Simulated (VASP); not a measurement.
# MgO (P4mm) in VASP: a series of runs

Runs on MgO. Level: LDA. Tasks: single point.

All numbers are computed with VASP 6.6.1; they aren't measurements. Logs are shortened: lines on timing, memory, paths and dates and some standing lists are left out, and cuts for length are marked.

## 1. The cell of the first run

The structure is tetragonal, space group P4mm (No. 99). The conventional cell has a = 4.161 Å, b = 4.161 Å, c = 4.161 Å, α = 90.00°, β = 90.00°, γ = 90.00°. Mg (site symmetry 4mm) has 5 O at 1.77 to 2.10 Å within 2.3 Å. Mg (site symmetry 4mm) has 6 O at 2.08 Å within 2.8 Å. Within 2.8 Å of Mg (site symmetry 2mm) lie 6 O at 2.08 Å and 2 Mg at 2.73 Å. Within 2.8 Å of O (site symmetry 2mm) lie 6 Mg at 2.08 to 2.10 Å. O (site symmetry 4mm) has 5 Mg at 1.77 to 2.08 Å within 2.3 Å. O (site symmetry 4mm) has 6 Mg at 2.08 Å within 2.8 Å.

## 2. Single point, LDA (atom 1 (Mg) moved by +0.000 Å along [1 1 0] and -0.312 Å along [0 0 1])

Contents of INCAR:

```
SYSTEM = MgO
PREC = Accurate
ENCUT = 840
EDIFF = 1E-6
ISMEAR = 0
SIGMA = 0.05
LREAL = .False.
LASPH = .True.
NELM = 120
ALGO = Normal
ISIF = 2
LWAVE = .False.
LCHARG = .False.
NBANDS = 42
GGA_COMPAT = .False.
```

Contents of KPOINTS:

```
regular mesh
0
Gamma
  6 6 6
  0 0 0
```

Contents of POSCAR:

```
MgO
1.0
    4.1607146133      0.0000000000      0.0000000000
    0.0000000000     -4.1607146133      0.0000000000
    0.0000000000      0.0000000000     -4.1607146133
Mg O
4 4
Direct
    0.0000000000      1.0000000000      1.0749871186
    0.5000000000      0.5000000000      1.0000000000
    0.5000000000      1.0000000000      0.5000000000
    0.0000000000      0.5000000000      0.5000000000
    0.5000000000      0.0000000000      0.0000000000
    0.0000000000      0.5000000000      0.0000000000
    0.0000000000      0.0000000000      0.5000000000
    0.5000000000      0.5000000000      0.5000000000
```

Potentials or basis: VASP PAW LDA potentials, release 64 (Mg_sv, O).

On the command line:

```
> cat potpaw_LDA.64/Mg_sv/POTCAR potpaw_LDA.64/O/POTCAR > POTCAR
> mpirun -np 1 vasp_std > vasp.out
```

OUTCAR:

```text
SYSTEM = MgO
   PREC = Accurate
   ENCUT = 840
   EDIFF = 1E-6
   ISMEAR = 0
   LREAL = .False.
   LASPH = .True.
   NELM = 120
   ISIF = 2

 ion  position               nearest neighbor table
   1  0.000  0.000  0.075-   7 1.77   6 2.10   5 2.10   6 2.10   5 2.10
   2  0.500  0.500  0.000-   5 2.08   6 2.08   8 2.08   8 2.08   5 2.08   6 2.08
   3  0.500  0.000  0.500-   5 2.08   7 2.08   8 2.08   5 2.08   8 2.08   7 2.08
   4  0.000  0.500  0.500-   6 2.08   7 2.08   8 2.08   6 2.08   7 2.08   8 2.08
   5  0.500  0.000  0.000-   2 2.08   3 2.08   3 2.08   2 2.08   1 2.10   1 2.10
   6  0.000  0.500  0.000-   2 2.08   4 2.08   4 2.08   2 2.08   1 2.10   1 2.10
   7  0.000  0.000  0.500-   1 1.77   3 2.08   4 2.08   4 2.08   3 2.08
   8  0.500  0.500  0.500-   2 2.08   3 2.08   4 2.08   2 2.08   3 2.08   4 2.08

  LATTYP: Found a simple cubic cell.
 ALAT       =     4.1607146133

  Lattice vectors:

 A1 = (   4.1607146133,   0.0000000000,   0.0000000000)
 A2 = (   0.0000000000,  -4.1607146133,   0.0000000000)
 A3 = (   0.0000000000,   0.0000000000,  -4.1607146133)

Analysis of symmetry for initial positions (statically):
=====================================================================
 Subroutine PRICEL returns:
 Original cell was already a primitive cell.

 Routine SETGRP: Setting up the symmetry group for a
 simple cubic supercell.

 Subroutine GETGRP returns: Found  8 space group operations
 (whereof  8 operations were pure point group operations)
 out of a pool of 48 trial point group operations.

The static configuration has the point symmetry C_4v.

Analysis of symmetry for dynamics (positions and initial velocities):
=====================================================================
 Subroutine PRICEL returns:
 Original cell was already a primitive cell.

 Routine SETGRP: Setting up the symmetry group for a
 simple cubic supercell.

 Subroutine GETGRP returns: Found  8 space group operations
 (whereof  8 operations were pure point group operations)
 out of a pool of 48 trial point group operations.

The dynamic configuration has the point symmetry C_4v.

 Subroutine INISYM returns: Found  8 space group operations
 (whereof  8 operations are pure point group operations),
 and found     1 'primitive' translations

----------------------------------------------------------------------------------------

                                     Primitive cell

  volume of cell :      72.0284

  direct lattice vectors                    reciprocal lattice vectors
     4.160714613  0.000000000  0.000000000     0.240343329  0.000000000  0.000000000
     0.000000000 -4.160714613  0.000000000     0.000000000 -0.240343329  0.000000000
     0.000000000  0.000000000 -4.160714613     0.000000000  0.000000000 -0.240343329

  length of vectors
     4.160714613  4.160714613  4.160714613     0.240343329  0.240343329  0.240343329

  position of ions in fractional coordinates (direct lattice)
     0.000000000  0.000000000  0.074987119
     0.500000000  0.500000000  0.000000000
     0.500000000  0.000000000  0.500000000
     0.000000000  0.500000000  0.500000000
     0.500000000  0.000000000  0.000000000
     0.000000000  0.500000000  0.000000000
     0.000000000  0.000000000  0.500000000
     0.500000000  0.500000000  0.500000000

  ion indices of the primitive-cell ions
   primitive index   ion index
                 1           1
                 2           2
                 3           3
                 4           4
                 5           5
                 6           6
                 7           7
                 8           8

----------------------------------------------------------------------------------------

 KPOINTS: regular mesh

Automatic generation of k-mesh.
 Grid dimensions read from file:
 generate k-points for:    6    6    6

 Generating k-lattice:

  Cartesian coordinates                     Fractional coordinates (reciprocal lattice)
     0.040057221  0.000000000  0.000000000     0.166666667  0.000000000  0.000000000
     0.000000000 -0.040057221  0.000000000     0.000000000  0.166666667  0.000000000
     0.000000000  0.000000000 -0.040057221     0.000000000  0.000000000  0.166666667

  Length of vectors
     0.040057221  0.040057221  0.040057221

  Shift w.r.t. Gamma in fractional coordinates (k-lattice)
     0.000000000  0.000000000  0.000000000

 Subroutine IBZKPT returns following result:
 ===========================================

 Found     40 irreducible k-points:

 Following reciprocal coordinates:
            Coordinates               Weight
  0.000000  0.000000  0.000000      1.000000
  0.166667  0.000000  0.000000      4.000000
  0.000000  0.000000  0.166667      2.000000
  0.333333  0.000000  0.000000      4.000000
  0.000000  0.000000  0.333333      2.000000
  0.500000  0.000000  0.000000      2.000000
[... 16 lines left out ...]
  0.166667  0.166667  0.166667      8.000000
  0.333333  0.166667  0.166667     16.000000
 [... further k-points ...]
   k-points           NKPTS =     40   k-points in BZ     NKDIM =     40   number of bands    NBANDS=     42
   number of dos      NEDOS =    301   number of ions     NIONS =      8
   total plane-waves  NPLWV =  64000
   dimension x,y,z NGX =    40 NGY =   40 NGZ =   40
   dimension x,y,z NGXF=    80 NGYF=   80 NGZF=   80
   ions per type =               4   4
   NGX,Y,Z   is equivalent  to a cutoff of  15.98, 15.98, 15.98 a.u.
   NGXF,Y,Z  is equivalent  to a cutoff of  31.96, 31.96, 31.96 a.u.
 SYSTEM =  MgO
   PREC   = accura    normal or accurate (medium, high low for compatibility)
   ISTART =      0    job   : 0-new  1-cont  2-samecut
   ICHARG =      2    charge: 1-file 2-atom 10-const
   ISPIN  =      1    spin polarized calculation?
   LNONCOLLINEAR =      F non collinear calculations
   LSORBIT =      F    spin-orbit coupling
   LASPH  =      T    aspherical Exc in radial PAW
   ENCUT  =  840.0 eV  61.74 Ry    7.86 a.u.   9.83  9.83  9.83*2*pi/ulx,y,z
   NELM   =    120;   NELMIN=  2; NELMDL= -5     # of ELM steps
   EDIFF  = 0.1E-05   stopping-criterion for ELM
   LREAL  =      F    real-space projection
   EDIFFG = 0.1E-04   stopping-criterion for IOM
   NSW    =      0    number of steps for IOM
   IBRION =     -1    ionic relax: 0-MD 1-quasi-New 2-CG
   NFREE  =      0    steps in history (QN), initial steepest desc. (CG)
   ISIF   =      2    stress and relaxation
   ISYM   =      2    0-nonsym 1-usesym 2-fastsym
   POTIM  = 0.5000    time-step for ionic-motion
   TEBEG  =    0.0;   TEEND  =   0.0 temperature during run
   PSTRESS=    0.0 pullay stress
   NELECT =      64.0000    total number of electrons
   NUPDOWN=      -1.0000    fix difference up-down
   EMIN   =  10.00;   EMAX   =-10.00  energy-range for DOS
   EFERMI =   0.00;   METHOD = LEGACY
   ISMEAR =     0;   SIGMA  =   0.05  broadening in eV -4-tet -1-fermi 0-gaus
   EFERMI_NEDOS =   21; number of points for ismear=-14 and -15
   IALGO  =     38    algorithm
   IMIX   =      4    mixing-type and parameters
     AMIX     =   0.40;   BMIX     =  1.00
     AMIX_MAG =   1.60;   BMIX_MAG =  1.00
  volume/ion in A,a.u.               =       9.00        60.76
  Fermi-wavevector in a.u.,A,eV,Ry     =   1.573863  2.974170 33.702235  2.477044
  Thomas-Fermi vector in A             =   2.675083
   LORBIT       =      0    0 simple, 1 ext, 2 COOP (PROOUT), +10 PAW based schemes
   GGA     = CA    functional components
   LHFCALC =     F    Hartree Fock is set to
   AEXX    =    0.0000 exact exchange contribution
   IVDW    =     0    specifies the selected vdW correction
   LEPSILON=     F    determine dielectric tensor
   LRPA    =     F    only Hartree local field effects (RPA)
 non-spin polarized calculation
 Gauss-broadening in eV      SIGMA  =   0.05
  energy-cutoff  :      840.00
  volume of cell :       72.03
 maximum number of plane-waves:      4012
 NGX is ok and might be reduce to    40

 number of electron      63.9999993 magnetization

 Free energy of the ion-electron system (eV)
  ---------------------------------------------------
  ext. energy  EPLUGINS =         0.00000000
  ---------------------------------------------------
  free energy    TOTEN  =       -52.30079143 eV

  energy without entropy =      -52.30079143  energy(sigma->0) =      -52.30079143

 E-fermi :   3.2756     XC(G=0): -12.1126

 val. band max:        2.8232493030   @ k =   0.0000   0.0000   0.0000
 cond. band min:       7.8396270293   @ k =   0.0000   0.0000   0.0000
 fundamental gap:      5.0163777263
 Fermi energy:         3.2756010900

 k-point     1 :       0.0000    0.0000    0.0000
  band No.  band energies     occupation
      1     -68.4431      2.00000
      2     -68.4349      2.00000
      3     -68.3281      2.00000
      4     -68.2708      2.00000
      5     -35.9788      2.00000
      6     -35.9788      2.00000
[... 34 lines left out ...]
     41      16.1504      0.00000
     42      16.1504      0.00000

 k-point     2 :       0.1667    0.0000    0.0000
  band No.  band energies     occupation
      1     -68.4425      2.00000
      2     -68.4355      2.00000
      3     -68.3282      2.00000
      4     -68.2709      2.00000
      5     -35.9761      2.00000
      6     -35.9756      2.00000
[... 34 lines left out ...]
     41      15.9880      0.00000
     42      16.1878      0.00000

 k-point     3 :       0.0000    0.0000    0.1667
  band No.  band energies     occupation
      1     -68.4430      2.00000
      2     -68.4350      2.00000
      3     -68.3282      2.00000
      4     -68.2709      2.00000
      5     -35.9776      2.00000
      6     -35.9776      2.00000
[... 897 lines left out ...]
      4     -68.2711      2.00000
      5     -35.9814      2.00000
      6     -35.9642      2.00000
[... 34 lines left out ...]
     41      15.9579      0.00000
     42      16.0252      0.00000

 k-point    24 :       0.3333    0.1667    0.1667
  band No.  band energies     occupation
      1     -68.4407      2.00000
      2     -68.4372      2.00000
      3     -68.3282      2.00000
      4     -68.2713      2.00000
      5     -35.9824      2.00000
      6     -35.9606      2.00000
[... 34 lines left out ...]
     41      15.6334      0.00000
     42      15.7942      0.00000

 [... further k-points ...]
[... 5 lines left out ...]
  --------------------------------------------------------------------------------------
  -------------------------------------------------------------------------------------
  Total        0.2880382      0.2880382      4.8951892      0.0000000      0.0000000      0.0000000
  in kB        6.4070327      6.4070327    108.8870631      0.0000000      0.0000000      0.0000000
  external PRESSURE =      40.5670428 kB  Pullay stress =       0.0000000 kB

 VOLUME and BASIS-vectors are now :
 -----------------------------------------------------------------------------
  energy-cutoff  :      840.00
  volume of cell :       72.03
      direct lattice vectors                 reciprocal lattice vectors
     4.160714613  0.000000000  0.000000000     0.240343329  0.000000000  0.000000000
     0.000000000 -4.160714613  0.000000000     0.000000000 -0.240343329  0.000000000
     0.000000000  0.000000000 -4.160714613     0.000000000  0.000000000 -0.240343329

 POSITION                                       TOTAL-FORCE (eV/Angst)
 -----------------------------------------------------------------------------------
      0.00000      0.00000     -0.31200        -0.000000      0.000000      4.821356
      2.08036     -2.08036      0.00000        -0.000000     -0.000000      0.245424
      2.08036      0.00000     -2.08036         0.000000      0.000000     -0.856547
      0.00000     -2.08036     -2.08036        -0.000000      0.000000     -0.856547
      2.08036      0.00000      0.00000         0.000000      0.000000     -0.494888
      0.00000     -2.08036      0.00000        -0.000000      0.000000     -0.494888
      0.00000      0.00000     -2.08036         0.000000      0.000000     -2.456465
      2.08036     -2.08036     -2.08036        -0.000000     -0.000000      0.092555
 -----------------------------------------------------------------------------------
    total drift:                                0.000000     -0.000000     -0.001176

  FREE ENERGIE OF THE ION-ELECTRON SYSTEM (eV)
  ---------------------------------------------------
  free  energy   TOTEN  =       -52.3007914293 eV

  energy  without entropy=      -52.3007914293  energy(sigma->0) =      -52.30079143
```

It took 2.2 min on 1 thread of Intel Xeon Platinum 8559C (Emerald Rapids), shared host; peak memory 0.31 GiB.

Results:

```yaml
Free_energy: -52.3008 eV
Pressure: 4.1 GPa
Largest_force: 4.821 eV/Å
Band_gap_on_the_k_mesh: 5.02 eV
```

Forces in eV/Å, atoms in the order of the input:
```
Mg   0.000  0.000  4.821
Mg   0.000  0.000  0.245
Mg   0.000  0.000 -0.857
Mg   0.000  0.000 -0.857
O    0.000  0.000 -0.495
O    0.000  0.000 -0.495
O    0.000  0.000 -2.456
O    0.000  0.000  0.093
```

Stress tensor (GPa, compression positive):
```
 0.64  0.00  0.00
 0.00  0.64  0.00
 0.00  0.00 10.89
```

Caveat: the cell differs from its parent crystal (atom 1 (Mg) moved by +0.000 Å along [1 1 0] and -0.312 Å along [0 0 1]); the stress differs along the axes, from 1 to 11 GPa; forces of over 1 eV/Å act on the atoms, so gaps and moduli don't describe the material at rest.

(Part 1 of 2 ends here.)
